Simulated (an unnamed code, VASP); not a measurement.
Two plane-wave programs on Sn

File POSCAR:

```
Sn
1.0
    6.1511416999      0.0000000000      0.0000000000
   -3.0755708500      5.3270449744      0.0000000000
    0.0000000000      0.0000000000      3.7709173030
Sn
3
Direct
    0.0000000000      0.0000000000      0.0000000000
    0.3333333333      0.6666666667      0.5000000000
    0.6666666667      0.3333333333      0.5000000000
```

INCAR.step1

```
SYSTEM = Sn
  PREC = Accurate
  ENCUT = 600
  ISMEAR = 0
  SIGMA = 0.1
  LREAL = .FALSE.
  LASPH = .TRUE.
  NELM = 100
  GGA = PE
  ALGO = Normal
  EDIFF = 1E-4
  LWAVE = .TRUE.
  LCHARG = .FALSE.
```

Contents of INCAR.step2:

```
SYSTEM = Sn
  PREC = Accurate
  ENCUT = 600
  EDIFF = 1E-7
  ISMEAR = 0
  SIGMA = 0.1
  LREAL = .FALSE.
  LASPH = .TRUE.
  NELM = 100
  ALGO = Normal
  ISIF = 3
  LWAVE = .FALSE.
  LCHARG = .FALSE.
  METAGGA = R2SCAN
  LMIXTAU = .TRUE.
  IBRION = 2
  NSW = 90
  EDIFFG = -0.04
  ISTART = 1
```

The input KPOINTS:

```
regular mesh
0
G
  3 3 4
  0 0 0
```

Input for the unnamed code:

```yaml
crystal:
  lattice:
    - [6.1511416999, 0.0, 0.0]
    - [-3.07557085, 5.3270449744, 0.0]
    - [0.0, 0.0, 3.770917303]
  atoms:
    - { symbol: Sn, position: [0.0, 0.0, 0.0] }
    - { symbol: Sn, position: [0.3333333333, 0.6666666667, 0.5] }
    - { symbol: Sn, position: [0.6666666667, 0.3333333333, 0.5] }
basis:
  ecutwfc: 500
kpoints:
  mp_grid: { grid: [3, 3, 4] }
hamiltonian:
  xc: r2scan
scf:
  occupations: { method: gaussian, width: 0.1 }
  lower_state_search: "off"
output:
  forces: true
  stress: true
  eigenvalues: true
relax:
  adjacent_minimum: "off"
  f_tol: 0.04
  max_steps: 70
  cell: { stress_tol: 0.4 }
```

Alike in both runs: task relaxation of cell and atoms; functional r2SCAN; k mesh 3 × 3 × 4; occupations gaussian, width 0.1 eV; no spin polarisation.

|  | VASP | unnamed code |
| --- | --- | --- |
| version | VASP 6.6.1 | unnamed code |
| potentials or method | VASP PAW PBE potentials, release 64 (Sn_d), cutoff 600 eV | scalar-relativistic, plane waves, PAW |
| valence electrons in the cell | 42 | 42 |

VASP gave:

| Item | Value |
| --- | --- |
| gap on the k mesh at the Fermi level, each at its own relaxed structure (eV) | none |
| relaxed volume (Å³/atom) | 28.23 |
| relaxed length of the cell vector where the two differ most in proportion (Å) | 2.881 |

Problem. Estimate the unnamed code's values.

Solution. gap on the k mesh at the Fermi level, each at its own relaxed structure (eV): none; relaxed volume (Å³/atom): 28.22; relaxed length of the cell vector where the two differ most in proportion (Å): 2.885.

VASP's potentials were made for PBE, not for r2SCAN. A gap of «none» marks a metal or a gap that the smearing closes.

The k mesh is coarse, so the values compare programs but aren't converged. Noted on VASP's run: the volume moved by over 15 %.
